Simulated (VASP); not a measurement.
# Hf (P6_3/mmc) in VASP: notebook

Hf is run at these levels: PBEsol; tasks: electric field gradients.

Program: VASP 6.6.1. These are calculated values, not measurements. Logs are shortened: lines on timing, memory, paths and dates and some standing lists are left out, and cuts for length are marked.

## (1) The cell of the first run

The structure is hexagonal, space group P6_3/mmc (No. 194). The conventional cell has a = 3.197 Å, b = 3.197 Å, c = 5.108 Å, α = 90.00°, β = 90.00°, γ = 120.00°. Hf (site symmetry -6m2) has 12 Hf at 3.15 to 3.20 Å within 4.1 Å.

## (2) Electric field gradients, PBEsol (zz strain of +1 %)

INCAR

```
SYSTEM = Hf
ALGO = Normal ; EDIFF = 1E-8
ENCUT = 400 ; GGA = PS
GGA_COMPAT = .False. ; ISIF = 2
ISMEAR = -1 ; LASPH = .True.
LCHARG = .False. ; LEFG = .True.
LREAL = .False. ; LWAVE = .False.
NBANDS = 17 ; NELM = 120
PREC = Accurate ; SIGMA = 0.05
```

KPOINTS

```
k-points
0
Gamma
  13 13 7
  0 0 0
```

POSCAR

```
Hf
1.0
    3.1966985242      0.0000000000      0.0000000000
   -1.5983492621      2.7684221302      0.0000000000
    0.0000000000      0.0000000000      5.1083780000
Hf
2
Direct
    0.3333333333      0.6666666667      0.2500000000
    0.6666666667      0.3333333333      0.7500000000
```

Potentials or basis: VASP PAW PBE potentials, release 64 (Hf_pv).

Started as:

```sh
> cat potpaw_PBE.64/Hf_pv/POTCAR > POTCAR
> mpirun -np 1 vasp_std > vasp.out
```

OUTCAR:

```text
SYSTEM = Hf
   EDIFF = 1E-8
   ENCUT = 400
   GGA = PS
   ISIF = 2
   ISMEAR = -1
   LASPH = .True.
   LREAL = .False.
   NELM = 120
   PREC = Accurate

 ion  position               nearest neighbor table
   1  0.333  0.667  0.250-   2 3.15   2 3.15   2 3.15   2 3.15   2 3.15   2 3.15
   2  0.667  0.333  0.750-   1 3.15   1 3.15   1 3.15   1 3.15   1 3.15   1 3.15

  LATTYP: Found a hexagonal cell.
 ALAT       =     3.1966985242
 C/A-ratio  =     1.5980168168

  Lattice vectors:

 A1 = (   3.1966985242,   0.0000000000,   0.0000000000)
 A2 = (  -1.5983492621,   2.7684221302,   0.0000000000)
 A3 = (   0.0000000000,   0.0000000000,   5.1083780000)

Analysis of symmetry for initial positions (statically):
=====================================================================
 Subroutine PRICEL returns:
 Original cell was already a primitive cell.

 Routine SETGRP: Setting up the symmetry group for a
 hexagonal supercell.

 Subroutine GETGRP returns: Found 24 space group operations
 (whereof 12 operations were pure point group operations)
 out of a pool of 24 trial point group operations.

The static configuration has the point symmetry D_3d.
 The point group associated with its full space group is D_6h.

Analysis of symmetry for dynamics (positions and initial velocities):
=====================================================================
 Subroutine PRICEL returns:
 Original cell was already a primitive cell.

 Routine SETGRP: Setting up the symmetry group for a
 hexagonal supercell.

 Subroutine GETGRP returns: Found 24 space group operations
 (whereof 12 operations were pure point group operations)
 out of a pool of 24 trial point group operations.

The dynamic configuration has the point symmetry D_3d.
 The point group associated with its full space group is D_6h.

 Subroutine INISYM returns: Found 24 space group operations
 (whereof 12 operations are pure point group operations),
 and found     1 'primitive' translations

----------------------------------------------------------------------------------------

                                     Primitive cell

  volume of cell :      45.2082

  direct lattice vectors                    reciprocal lattice vectors
     3.196698524  0.000000000  0.000000000     0.312822743  0.180608295  0.000000000
    -1.598349262  2.768422130  0.000000000     0.000000000  0.361216589  0.000000000
     0.000000000  0.000000000  5.108378000     0.000000000  0.000000000  0.195756853

  length of vectors
     3.196698524  3.196698524  5.108378000     0.361216589  0.361216589  0.195756853

  position of ions in fractional coordinates (direct lattice)
     0.333333333  0.666666667  0.250000000
     0.666666667  0.333333333  0.750000000

  ion indices of the primitive-cell ions
   primitive index   ion index
                 1           1
                 2           2

----------------------------------------------------------------------------------------

 KPOINTS: k-points

Automatic generation of k-mesh.
 Grid dimensions read from file:
 generate k-points for:   13   13    7

 Generating k-lattice:

  Cartesian coordinates                     Fractional coordinates (reciprocal lattice)
     0.024063288  0.013892946  0.000000000     0.076923077  0.000000000  0.000000000
     0.000000000  0.027785891  0.000000000     0.000000000  0.076923077  0.000000000
     0.000000000  0.000000000  0.027965265     0.000000000  0.000000000  0.142857143

  Length of vectors
     0.027785891  0.027785891  0.027965265

  Shift w.r.t. Gamma in fractional coordinates (k-lattice)
     0.000000000  0.000000000  0.000000000

 Subroutine IBZKPT returns following result:
 ===========================================

 Found     84 irreducible k-points:

 Following reciprocal coordinates:
            Coordinates               Weight
  0.000000  0.000000  0.000000      1.000000
  0.076923 -0.000000  0.000000      6.000000
  0.153846 -0.000000  0.000000      6.000000
  0.230769  0.000000  0.000000      6.000000
  0.307692 -0.000000  0.000000      6.000000
  0.384615 -0.000000  0.000000      6.000000
[... 16 lines left out ...]
  0.076923 -0.000000  0.142857     12.000000
  0.153846 -0.000000  0.142857     12.000000
 [... further k-points ...]
   k-points           NKPTS =     84   k-points in BZ     NKDIM =     84   number of bands    NBANDS=     17
   number of dos      NEDOS =    301   number of ions     NIONS =      2
   total plane-waves  NPLWV =  20736
   dimension x,y,z NGX =    24 NGY =   24 NGZ =   36
   dimension x,y,z NGXF=    48 NGYF=   48 NGZF=   72
   ions per type =               2
   NGX,Y,Z   is equivalent  to a cutoff of  12.48, 12.48, 11.72 a.u.
   NGXF,Y,Z  is equivalent  to a cutoff of  24.96, 24.96, 23.43 a.u.
 SYSTEM =  Hf
   PREC   = accura    normal or accurate (medium, high low for compatibility)
   ISTART =      0    job   : 0-new  1-cont  2-samecut
   ICHARG =      2    charge: 1-file 2-atom 10-const
   ISPIN  =      1    spin polarized calculation?
   LNONCOLLINEAR =      F non collinear calculations
   LSORBIT =      F    spin-orbit coupling
   LASPH  =      T    aspherical Exc in radial PAW
   ENCUT  =  400.0 eV  29.40 Ry    5.42 a.u.   5.21  5.21  8.33*2*pi/ulx,y,z
   NELM   =    120;   NELMIN=  2; NELMDL= -5     # of ELM steps
   EDIFF  = 0.1E-07   stopping-criterion for ELM
   LREAL  =      F    real-space projection
   EDIFFG = 0.1E-06   stopping-criterion for IOM
   NSW    =      0    number of steps for IOM
   IBRION =     -1    ionic relax: 0-MD 1-quasi-New 2-CG
   NFREE  =      0    steps in history (QN), initial steepest desc. (CG)
   ISIF   =      2    stress and relaxation
   ISYM   =      2    0-nonsym 1-usesym 2-fastsym
   POTIM  = 0.5000    time-step for ionic-motion
   TEBEG  =    0.0;   TEEND  =   0.0 temperature during run
   PSTRESS=    0.0 pullay stress
   NELECT =      20.0000    total number of electrons
   NUPDOWN=      -1.0000    fix difference up-down
   EMIN   =  10.00;   EMAX   =-10.00  energy-range for DOS
   EFERMI =   0.00;   METHOD = LEGACY
   ISMEAR =    -1;   SIGMA  =   0.05  broadening in eV -4-tet -1-fermi 0-gaus
   EFERMI_NEDOS =   21; number of points for ismear=-14 and -15
   IALGO  =     38    algorithm
   IMIX   =      4    mixing-type and parameters
     AMIX     =   0.40;   BMIX     =  1.00
     AMIX_MAG =   1.60;   BMIX_MAG =  1.00
  volume/ion in A,a.u.               =      22.60       152.54
  Fermi-wavevector in a.u.,A,eV,Ry     =   1.247419  2.357281 21.171415  1.556055
  Thomas-Fermi vector in A             =   2.381552
   LORBIT       =      0    0 simple, 1 ext, 2 COOP (PROOUT), +10 PAW based schemes
   GGA     = PS    functional components
   LHFCALC =     F    Hartree Fock is set to
   AEXX    =    0.0000 exact exchange contribution
   IVDW    =     0    specifies the selected vdW correction
   LEPSILON=     F    determine dielectric tensor
   LRPA    =     F    only Hartree local field effects (RPA)
 non-spin polarized calculation
  energy-cutoff  :      400.00
  volume of cell :       45.21
 maximum number of plane-waves:       833
 NGX is ok and might be reduce to    24

 number of electron      20.0000005 magnetization

 Free energy of the ion-electron system (eV)
  ---------------------------------------------------
  ext. energy  EPLUGINS =         0.00000000
  ---------------------------------------------------
  free energy    TOTEN  =       -20.97400134 eV

  energy without entropy =      -20.96031247  energy(sigma->0) =      -20.96715690

 E-fermi :   4.6845     XC(G=0): -11.3443

 val. band max:        4.6831928272   @ k =   0.3077   0.2308   0.4286
 cond. band min:       4.6976207097   @ k =   0.3846   0.2308   0.2857
 fundamental gap:      0.0144278824
 Fermi energy:         4.6844916089

 k-point     1 :       0.0000    0.0000    0.0000
  band No.  band energies     occupation
      1     -26.3381      2.00000
      2     -25.6145      2.00000
      3     -25.6145      2.00000
      4     -25.5125      2.00000
      5     -25.4962      2.00000
      6     -25.4962      2.00000
[... 9 lines left out ...]
     16       7.3613      0.00000
     17       9.9738      0.00000
[... 441 lines left out ...]
 k-point    24 :       0.1538   -0.0000    0.1429
  band No.  band energies     occupation
      1     -26.2500      2.00000
      2     -25.7290      2.00000
      3     -25.6594      2.00000
      4     -25.6476      2.00000
      5     -25.5466      2.00000
      6     -25.5213      2.00000
[... 9 lines left out ...]
     16       7.4448      0.00000
     17      10.3658      0.00000

 [... further k-points ...]

------------------------ aborting loop because EDIFF is reached ----------------------------------------

  FORCE on cell =-STRESS in cart. coord.  units (eV):
  Direction    XX          YY          ZZ          XY          YZ          ZX
  --------------------------------------------------------------------------------------
  -------------------------------------------------------------------------------------
  Total       -1.3237810     -1.3237810     -1.7527532      0.0000000      0.0000000     -0.0000000
  in kB      -46.9147808    -46.9147808    -62.1175524      0.0000000      0.0000000     -0.0000000
  external PRESSURE =     -51.9823713 kB  Pullay stress =       0.0000000 kB

 VOLUME and BASIS-vectors are now :
 -----------------------------------------------------------------------------
  energy-cutoff  :      400.00
  volume of cell :       45.21
      direct lattice vectors                 reciprocal lattice vectors
     3.196698524  0.000000000  0.000000000     0.312822743  0.180608295  0.000000000
    -1.598349262  2.768422130  0.000000000     0.000000000  0.361216589  0.000000000
     0.000000000  0.000000000  5.108378000     0.000000000  0.000000000  0.195756853

 POSITION                                       TOTAL-FORCE (eV/Angst)
 -----------------------------------------------------------------------------------
     -0.00000      1.84561      1.27709        -0.000000      0.000000      0.000000
      1.59835      0.92281      3.83128         0.000000     -0.000000      0.000000
 -----------------------------------------------------------------------------------
    total drift:                                0.000000     -0.000000      0.000000

  FREE ENERGIE OF THE ION-ELECTRON SYSTEM (eV)
  ---------------------------------------------------
  free  energy   TOTEN  =       -20.9740013383 eV

  energy  without entropy=      -20.9603124716  energy(sigma->0) =      -20.96715690

 Electric field gradients (V/A^2)
---------------------------------------------------------------------
 ion       V_xx      V_yy      V_zz      V_xy      V_xz      V_yz
---------------------------------------------------------------------
   1     -35.272   -35.271    70.543     0.000    -0.000     0.000
   2     -35.272   -35.271    70.543     0.000     0.000    -0.000
---------------------------------------------------------------------

 Electric field gradients after diagonalization (V/A^2)
 (convention: |V_zz| > |V_xx| > |V_yy|)
----------------------------------------------------------------------
 ion       V_xx      V_yy      V_zz     asymmetry (V_yy - V_xx)/ V_zz
----------------------------------------------------------------------
   1     -35.272   -35.271    70.543       0.000
   2     -35.272   -35.271    70.543       0.000
----------------------------------------------------------------------

           NMR quadrupolar parameters

 Cq : quadrupolar parameter    Cq=e*Q*V_zz/h
 eta: asymmetry parameters     (V_yy - V_xx)/ V_zz
 Q  : nuclear electric quadrupole moment in mb (millibarn)
----------------------------------------------------------------------
 ion       Cq(MHz)       eta       Q (mb)
----------------------------------------------------------------------
   1       0.171       0.000       1.000
   2       0.171       0.000       1.000
----------------------------------------------------------------------
```

It took 26 s on 1 thread of Intel Xeon 8481C, shared host; peak memory 0.17 GiB.

Results:

```
Free energy                             : -20.9740 eV
Pressure                                : -5.2 GPa
Band gap on the k mesh                  : zero (bands 10 and 11 overlap by 1.57 eV)
Largest electric field gradient by atom : Hf +70.5 V/Å²
```

Stress tensor (GPa, compression positive):
```
-4.69  0.00  0.00
 0.00 -4.69  0.00
 0.00  0.00 -6.21
```

Electric field gradients, principal values (V/Å²):
| atom | least | middle | greatest (by size) |
| --- | --- | --- | --- |
| 1 Hf | -35.271 | -35.272 | 70.543 |
| 2 Hf | -35.271 | -35.272 | 70.543 |

Caveat: the cell differs from its parent crystal (zz strain of +1 %); the cell stands under tension; without QUAD_EFG the Cq values of the log hold for a quadrupole moment of 1 mb, not for the nuclei; the PAW data sets were made with another functional, which shifts forces and pressure a little; spin-orbit coupling is left out, which moves the levels of the heavy elements.

## (3) Electric field gradients, PBEsol (zz strain of -2 %)

INCAR

```
SYSTEM = Hf
ALGO     = Normal         ! electronic algorithm
EDIFF    = 1E-8           ! SCF threshold, eV
ENCUT    = 400            ! plane-wave cutoff, eV
GGA      = PS             ! functional
GGA_COMPAT= .FALSE.      
ISIF     = 2              ! what is computed and relaxed
ISMEAR   = -1             ! smearing method
LASPH    = .TRUE.         ! aspherical terms in the spheres
LCHARG   = .FALSE.        ! write CHGCAR
LEFG     = .TRUE.       
LREAL    = .FALSE.        ! projectors in reciprocal space
LWAVE    = .FALSE.        ! write WAVECAR
NBANDS   = 17             ! bands
NELM     = 120            ! most SCF steps
PREC     = Accurate       ! precision mode
SIGMA    = 0.05           ! smearing width, eV
```

KPOINTS

```
k-points
0
G
  13 13 7
  0 0 0
```

POSCAR, as its differences from that of step 2:

```diff
@@ -4,3 +4,3 @@
    -1.5983492621      2.7684221302      0.0000000000
-    0.0000000000      0.0000000000      5.1083780000
+    0.0000000000      0.0000000000      4.9566440000
 Hf
```

Potentials or basis: VASP PAW PBE potentials, release 64 (Hf_pv).

Started as:

```sh
> cat potpaw_PBE.64/Hf_pv/POTCAR > POTCAR
> mpirun -np 1 vasp_std > vasp.out
```

OUTCAR:

```text
SYSTEM = Hf
   EDIFF = 1E-8
   ENCUT = 400
   GGA = PS
   ISIF = 2
   ISMEAR = -1
   LASPH = .TRUE.
   LREAL = .FALSE.
   NELM = 120
   PREC = Accurate

 ion  position               nearest neighbor table
   1  0.333  0.667  0.250-   2 3.09   2 3.09   2 3.09   2 3.09   2 3.09   2 3.09
   2  0.667  0.333  0.750-   1 3.09   1 3.09   1 3.09   1 3.09   1 3.09   1 3.09

  LATTYP: Found a hexagonal cell.
 ALAT       =     3.1966985242
 C/A-ratio  =     1.5505509708

  Lattice vectors:

 A1 = (   3.1966985242,   0.0000000000,   0.0000000000)
 A2 = (  -1.5983492621,   2.7684221302,   0.0000000000)
 A3 = (   0.0000000000,   0.0000000000,   4.9566440000)

Analysis of symmetry for initial positions (statically):
=====================================================================
 Subroutine PRICEL returns:
 Original cell was already a primitive cell.

 Routine SETGRP: Setting up the symmetry group for a
 hexagonal supercell.
[... 671 lines left out ...]
  volume of cell :       43.87
      direct lattice vectors                 reciprocal lattice vectors
     3.196698524  0.000000000  0.000000000     0.312822743  0.180608295  0.000000000
    -1.598349262  2.768422130  0.000000000     0.000000000  0.361216589  0.000000000
     0.000000000  0.000000000  4.956644000     0.000000000  0.000000000  0.201749409

 POSITION                                       TOTAL-FORCE (eV/Angst)
 -----------------------------------------------------------------------------------
     -0.00000      1.84561      1.23916         0.000000     -0.000000      0.000000
      1.59835      0.92281      3.71748        -0.000000      0.000000      0.000000
 -----------------------------------------------------------------------------------
    total drift:                               -0.000000      0.000000     -0.000000

  FREE ENERGIE OF THE ION-ELECTRON SYSTEM (eV)
  ---------------------------------------------------
  free  energy   TOTEN  =       -21.0013532514 eV

  energy  without entropy=      -20.9882833753  energy(sigma->0) =      -20.99481831

 Electric field gradients (V/A^2)
---------------------------------------------------------------------
 ion       V_xx      V_yy      V_zz      V_xy      V_xz      V_yz
---------------------------------------------------------------------
   1     -51.662   -51.662   103.324     0.000     0.000    -0.000
   2     -51.662   -51.662   103.324     0.000    -0.000     0.000
---------------------------------------------------------------------

 Electric field gradients after diagonalization (V/A^2)
 (convention: |V_zz| > |V_xx| > |V_yy|)
----------------------------------------------------------------------
 ion       V_xx      V_yy      V_zz     asymmetry (V_yy - V_xx)/ V_zz
----------------------------------------------------------------------
   1     -51.663   -51.661   103.324       0.000
   2     -51.663   -51.661   103.324       0.000
----------------------------------------------------------------------

           NMR quadrupolar parameters

 Cq : quadrupolar parameter    Cq=e*Q*V_zz/h
 eta: asymmetry parameters     (V_yy - V_xx)/ V_zz
 Q  : nuclear electric quadrupole moment in mb (millibarn)
----------------------------------------------------------------------
 ion       Cq(MHz)       eta       Q (mb)
----------------------------------------------------------------------
   1       0.250       0.000       1.000
   2       0.250       0.000       1.000
----------------------------------------------------------------------
```

It used 47 s of CPU time on 1 thread of Intel Xeon 8481C, with other jobs on the host.

What came out:

```
Free energy                             : -21.0014 eV
Pressure                                : -1.9 GPa
Band gap on the k mesh                  : zero (bands 10 and 11 overlap by 1.51 eV)
Largest electric field gradient by atom : Hf +103.3 V/Å²
```

Electric field gradients, principal values (V/Å²):
```tsv
atom	least	middle	greatest (by size)
1 Hf	-51.661	-51.663	103.324
2 Hf	-51.661	-51.663	103.324
```

Caveat: the cell differs from its parent crystal (zz strain of -2 %); without QUAD_EFG the Cq values of the log hold for a quadrupole moment of 1 mb, not for the nuclei; the PAW data sets were made with another functional, which shifts forces and pressure a little; spin-orbit coupling is left out, which moves the levels of the heavy elements.

(Part 1 of 2 ends here.)
